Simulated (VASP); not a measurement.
Wanted: the native input for a VASP 6.6.1 run.

* Task: single point
* Functional: LDA
* Potentials or basis: VASP PAW LDA potentials, release 64 (Sn_d, O)
* Cutoff: 520 eV
* k mesh: 6 × 6 × 6
* Occupations: gaussian, width 0.05 eV
* Spin: no spin polarisation
* Dipole correction: no
* Further INCAR settings: ALGO = Normal; EDIFF = 1e-07; NBANDS = 64

The structure of SnO2 lies in POSCAR:

```
SnO2
1.0
    2.9798937650      1.7204424674      4.1613223130
   -2.9798937650      1.7204424674      4.1613223130
    0.0000000000     -3.4408849347      4.1613223130
Sn O
4 8
Direct
    0.8645353782      0.8645353782      0.8645353782
    0.3648691645      0.3648691645      0.8648751974
    0.3648691645      0.8648751974      0.3648691645
    0.8648751974      0.3648691645      0.3648691645
    0.1199116729      0.6196051221      0.6196051221
    0.6196051221      0.1199116729      0.6196051221
    0.6196051221      0.6196051221      0.1199116729
    0.6099370359      0.6099370359      0.6099370359
    0.1198492242      0.1198492242      0.1198492242
    0.1096932183      0.1096932183      0.6100024814
    0.1096932183      0.6100024814      0.1096932183
    0.6100024814      0.1096932183      0.1096932183
```

The input as run:

INCAR

```
SYSTEM = SnO2
PREC     = Accurate       ! precision mode
ENCUT    = 520            ! plane-wave cutoff, eV
EDIFF    = 1E-7           ! SCF threshold, eV
ISMEAR   = 0              ! smearing method
SIGMA    = 0.05           ! smearing width, eV
LREAL    = .FALSE.        ! projectors in reciprocal space
LASPH    = .TRUE.         ! aspherical terms in the spheres
NELM     = 60             ! most SCF steps
ALGO     = Normal         ! electronic algorithm
ISIF     = 2              ! what is computed and relaxed
LWAVE    = .FALSE.        ! write WAVECAR
LCHARG   = .TRUE.         ! write CHGCAR
GGA      = CA             ! functional
LELF     = .TRUE.         ! ELF
LVHAR    = .TRUE.       
NBANDS   = 64             ! bands
```

KPOINTS

```
regular mesh
0
G
  6 6 6
  0 0 0
```

Potentials or basis: VASP PAW LDA potentials, release 64 (Sn_d, O).

Command:

```bash
$ cat potpaw_LDA.64/Sn_d/POTCAR potpaw_LDA.64/O/POTCAR > POTCAR
$ mpirun -np 1 vasp_std > vasp.out
```

Results of the run:

```yaml
Pressure: 45.5 GPa
Largest_force: 1.962 eV/Å
Band_gap_on_the_k_mesh: 3.30 eV
```

Caveat: the stress differs along the axes, from 23 to 57 GPa; spin-orbit coupling is left out, which moves the levels of the heavy elements; forces of over 1 eV/Å act on the atoms, so gaps and moduli don't describe the material at rest.

Wall time 3.8 min on 1 thread of AMD EPYC 9R45 96-Core Processor (Zen 5), on a shared host, peak memory 0.28 GiB.
